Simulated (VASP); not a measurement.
# ScAl (R3m) in VASP: single point with r2SCAN

Aim: the single point of ScAl with r2SCAN.

Everything below comes from runs of VASP 6.6.1. Logs are shortened: lines on timing, memory, paths and dates and some standing lists are left out, and cuts for length are marked.

## (1) The cell of the first run

The structure is trigonal, space group R3m (No. 160). The conventional cell has a = 4.766 Å, b = 4.766 Å, c = 5.838 Å, α = 90.00°, β = 90.00°, γ = 120.00°. Within 2.4 Å of Sc (site symmetry 3m) lie 1 Al at 1.84 Å. Al (site symmetry 3m) has 1 Sc at 1.84 Å within 2.4 Å.

## (2) Single point, r2SCAN

Input file POSCAR:

```
ScAl
1.0
    3.3703489700      0.0000000000      0.0000000000
    0.0000000000      3.3703489700      0.0000000000
    0.0000000000      0.0000000000      3.3703489700
Sc Al
1 1
Direct
    1.6852000000      1.6852000000      1.6852000000
    0.0000000000      0.0000000000      0.0000000000
```

Input file INCAR.step1:

```
SYSTEM = ScAl
PREC = Accurate
ENCUT = 520
ISMEAR = 0
SIGMA = 0.1
LREAL = .False.
LASPH = .True.
NELM = 60
NBANDS = 14
GGA = PE
ALGO = Normal
EDIFF = 1E-4
LWAVE = .True.
LCHARG = .False.
```

Input file INCAR.step2:

```
SYSTEM = ScAl
PREC = Accurate
ENCUT = 520
EDIFF = 1E-7
ISMEAR = 0
SIGMA = 0.1
LREAL = .False.
LASPH = .True.
NELM = 60
ALGO = Normal
ISIF = 2
LWAVE = .False.
LCHARG = .False.
METAGGA = R2SCAN
LMIXTAU = .True.
NBANDS = 14
ISTART = 1
```

Input file KPOINTS:

```
regular mesh
0
Gamma
  6 6 6
  0 0 0
```

Potentials or basis: VASP PAW PBE potentials, release 64 (Sc_sv, Al).

The run is started by

```bash
> cat potpaw_PBE.64/Sc_sv/POTCAR potpaw_PBE.64/Al/POTCAR > POTCAR
> cp INCAR.step1 INCAR
> mpirun -np 1 vasp_std > vasp.out
> cp INCAR.step2 INCAR
> mpirun -np 1 vasp_std > vasp.out
```

OUTCAR:

```text
SYSTEM = ScAl
   PREC = Accurate
   ENCUT = 520
   EDIFF = 1E-7
   ISMEAR = 0
   LREAL = .False.
   LASPH = .True.
   NELM = 60
   ISIF = 2
   METAGGA = R2SCAN
   ISTART = 1

 ion  position               nearest neighbor table
   1  0.685  0.685  0.685-   2 1.84   2 2.75   2 2.75   2 2.75
   2  0.000  0.000  0.000-   1 1.84   1 2.75   1 2.75   1 2.75

  LATTYP: Found a simple cubic cell.
 ALAT       =     3.3703489700

  Lattice vectors:

 A1 = (   3.3703489700,   0.0000000000,   0.0000000000)
 A2 = (   0.0000000000,   3.3703489700,   0.0000000000)
 A3 = (   0.0000000000,   0.0000000000,   3.3703489700)

Analysis of symmetry for initial positions (statically):
=====================================================================
 Subroutine PRICEL returns:
 Original cell was already a primitive cell.

 Routine SETGRP: Setting up the symmetry group for a
 simple cubic supercell.

 Subroutine GETGRP returns: Found  6 space group operations
 (whereof  6 operations were pure point group operations)
 out of a pool of 48 trial point group operations.

The static configuration has the point symmetry C_3v.

Analysis of symmetry for dynamics (positions and initial velocities):
=====================================================================
 Subroutine PRICEL returns:
 Original cell was already a primitive cell.

 Routine SETGRP: Setting up the symmetry group for a
 simple cubic supercell.

 Subroutine GETGRP returns: Found  6 space group operations
 (whereof  6 operations were pure point group operations)
 out of a pool of 48 trial point group operations.

The dynamic configuration has the point symmetry C_3v.

 Subroutine INISYM returns: Found  6 space group operations
 (whereof  6 operations are pure point group operations),
 and found     1 'primitive' translations

----------------------------------------------------------------------------------------

                                     Primitive cell

  volume of cell :      38.2846

  direct lattice vectors                    reciprocal lattice vectors
     3.370348970  0.000000000  0.000000000     0.296705181  0.000000000  0.000000000
     0.000000000  3.370348970  0.000000000     0.000000000  0.296705181  0.000000000
     0.000000000  0.000000000  3.370348970     0.000000000  0.000000000  0.296705181

  length of vectors
     3.370348970  3.370348970  3.370348970     0.296705181  0.296705181  0.296705181

  position of ions in fractional coordinates (direct lattice)
     0.685200000  0.685200000  0.685200000
     0.000000000  0.000000000  0.000000000

[... 89 lines left out ...]
   EMIN   =  10.00;   EMAX   =-10.00  energy-range for DOS
   EFERMI =   0.00;   METHOD = LEGACY
   ISMEAR =     0;   SIGMA  =   0.10  broadening in eV -4-tet -1-fermi 0-gaus
   EFERMI_NEDOS =   21; number of points for ismear=-14 and -15
   IALGO  =     38    algorithm
   IMIX   =      4    mixing-type and parameters
     AMIX     =   0.40;   BMIX     =  1.00
     AMIX_MAG =   1.60;   BMIX_MAG =  1.00
  volume/ion in A,a.u.               =      19.14       129.18
  Fermi-wavevector in a.u.,A,eV,Ry     =   1.170692  2.212287 18.647052  1.370520
  Thomas-Fermi vector in A             =   2.307147
   LORBIT       =      0    0 simple, 1 ext, 2 COOP (PROOUT), +10 PAW based schemes
   METAGGA = R2SCAN    functional components
   LHFCALC =     F    Hartree Fock is set to
   AEXX    =    0.0000 exact exchange contribution
   IVDW    =     0    specifies the selected vdW correction
   LEPSILON=     F    determine dielectric tensor
   LRPA    =     F    only Hartree local field effects (RPA)
 non-spin polarized calculation
 Gauss-broadening in eV      SIGMA  =   0.10
  energy-cutoff  :      520.00
  volume of cell :       38.28
 maximum number of plane-waves:      1064
 NGX is ok and might be reduce to    28
   NGX = 13   NGY = 13   NGZ = 13

 number of electron      13.9999999 magnetization

 Free energy of the ion-electron system (eV)
  ---------------------------------------------------
  ext. energy  EPLUGINS =         0.00000000
  ---------------------------------------------------
  free energy    TOTEN  =       -13.74489224 eV

  energy without entropy =      -13.74489223  energy(sigma->0) =      -13.74489223

 E-fermi :   5.3851     XC(G=0): -10.6642

 val. band max:        5.0168591373   @ k =  -0.1667   0.5000   0.1667
 cond. band min:       5.7449808684   @ k =   0.5000   0.5000   0.0000
 fundamental gap:      0.7281217311
 Fermi energy:         5.3851328778

 k-point     1 :       0.0000    0.0000    0.0000
  band No.  band energies     occupation
      1     -45.6016      2.00000
      2     -23.8446      2.00000
      3     -23.0611      2.00000
      4     -23.0611      2.00000
      5      -2.4953      2.00000
      6       4.1054      2.00000
      7       4.1054      2.00000
      8       7.8247      0.00000
      9       8.6506      0.00000
     10       8.6506      0.00000
     11      11.5403      0.00000
     12      11.5403      0.00000
     13      12.8576      0.00000
     14      14.6005      0.00000
[... 377 lines left out ...]
      1     -45.5683      2.00000
      2     -23.9580      2.00000
      3     -23.2182      2.00000
      4     -23.1170      2.00000
      5       1.4222      2.00000
      6       3.1950      2.00000
      7       4.3456      2.00000
      8       6.0667      0.00000
      9       7.0343      0.00000
     10       7.7676      0.00000
     11       9.6423      0.00000
     12      10.7296      0.00000
     13      12.2963      0.00000
     14      13.6580      0.00000

 [... further k-points ...]

------------------------ aborting loop because EDIFF is reached ----------------------------------------

  FORCE on cell =-STRESS in cart. coord.  units (eV):
  Direction    XX          YY          ZZ          XY          YZ          ZX
  --------------------------------------------------------------------------------------
  -------------------------------------------------------------------------------------
  Total        8.3246434      8.3246434      8.3246434      7.5972062      7.5972062      7.5972062
  in kB      348.3787122    348.3787122    348.3787122    317.9361310    317.9361310    317.9361310
  external PRESSURE =     348.3787122 kB  Pullay stress =       0.0000000 kB

 VOLUME and BASIS-vectors are now :
 -----------------------------------------------------------------------------
  energy-cutoff  :      520.00
  volume of cell :       38.28
      direct lattice vectors                 reciprocal lattice vectors
     3.370348970  0.000000000  0.000000000     0.296705181  0.000000000  0.000000000
     0.000000000  3.370348970  0.000000000     0.000000000  0.296705181  0.000000000
     0.000000000  0.000000000  3.370348970     0.000000000  0.000000000  0.296705181

 POSITION                                       TOTAL-FORCE (eV/Angst)
 -----------------------------------------------------------------------------------
      2.30936      2.30936      2.30936        -8.377144     -8.377144     -8.377144
      0.00000      0.00000      0.00000         8.377144      8.377144      8.377144
 -----------------------------------------------------------------------------------
    total drift:                               -0.000672     -0.000672     -0.000672

  FREE ENERGIE OF THE ION-ELECTRON SYSTEM (eV)
  ---------------------------------------------------
  free  energy   TOTEN  =       -13.7448922367 eV

  energy  without entropy=      -13.7448922326  energy(sigma->0) =      -13.74489223
```

Wall time 50 s (1 thread of AMD EPYC 9R45 (Zen 5), shared host); peak memory 0.14 GiB.

Results:

```
Free energy            : -13.7449 eV
Pressure               : 34.8 GPa
Largest force          : 14.510 eV/Å
Band gap on the k mesh : 0.73 eV, indirect (least direct gap 1.10 eV)
```

Forces in eV/Å, atoms in the order of the input:
```
Sc  -8.377 -8.377 -8.377
Al   8.377  8.377  8.377
```

Stress tensor (GPa, compression positive):
```
34.84 31.79 31.79
31.79 34.84 31.79
31.79 31.79 34.84
```

Caveat: the PAW data sets were made with another functional, which shifts forces and pressure a little. A k mesh can miss the band edges.
